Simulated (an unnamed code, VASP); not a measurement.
# Two plane-wave programs on SiO2

```
Si O
1.0
     4.31947    0.00000    0.00000
     0.00000    4.31947    0.00000
     0.00000    0.00000    4.31947
Si O
2 4
Direct
  0.00000 0.00000 0.00000
  0.50000 0.50000 0.50000
  0.25000 0.25000 0.25000
  0.25000 0.75000 0.75000
  0.75000 0.75000 0.25000
  0.75000 0.25000 0.75000
```

Alike in both runs: task relaxation of cell and atoms; functional r2SCAN; k mesh 4 × 4 × 4; occupations gaussian, width 0.1 eV; no spin polarisation.

|  | VASP | unnamed code |
| --- | --- | --- |
| version | VASP 6.6.1 | unnamed code |
| potentials or method | VASP PAW PBE potentials, release 64 (Si, O), cutoff 600 eV | scalar-relativistic, plane waves, PAW |
| valence electrons in the cell | 32 | 32 |

```csv
,VASP,unnamed code,unnamed code less VASP
"gap on the k mesh at the Fermi level, each at its own relaxed structure (eV)",5.75,5.74,-0.007
relaxed volume (Å³/atom),8.97,8.96,-0.005
relaxed length of the cell vector where the two differ most in proportion (Å),3.775,3.774,-0.0007
```

VASP's potentials were made for PBE, not for r2SCAN.

Noted on VASP's run: the volume moved by over 15 %.

Cost of the runs:

|  | VASP | unnamed code |
| --- | --- | --- |
| wall time | not given | 13 s |
| run on | 1 core | 1 thread |
| processor | Intel Xeon Platinum 8259CL (Skylake/Cascade Lake) | Intel Xeon Platinum 8488C (Sapphire Rapids) |
| launch command | `mpirun -np 1 vasp_std > vasp.out` | `dft run input.yaml --threads 1 --pin off --max-ram 3072MiB --backend cpu --events-out ev --progress --plain --runs-dir out` |

Each time is that of a single run on a host shared with other jobs, which can slow it. The unnamed code's time covers its whole relaxation, of 6 steps. The unnamed code was a development build.
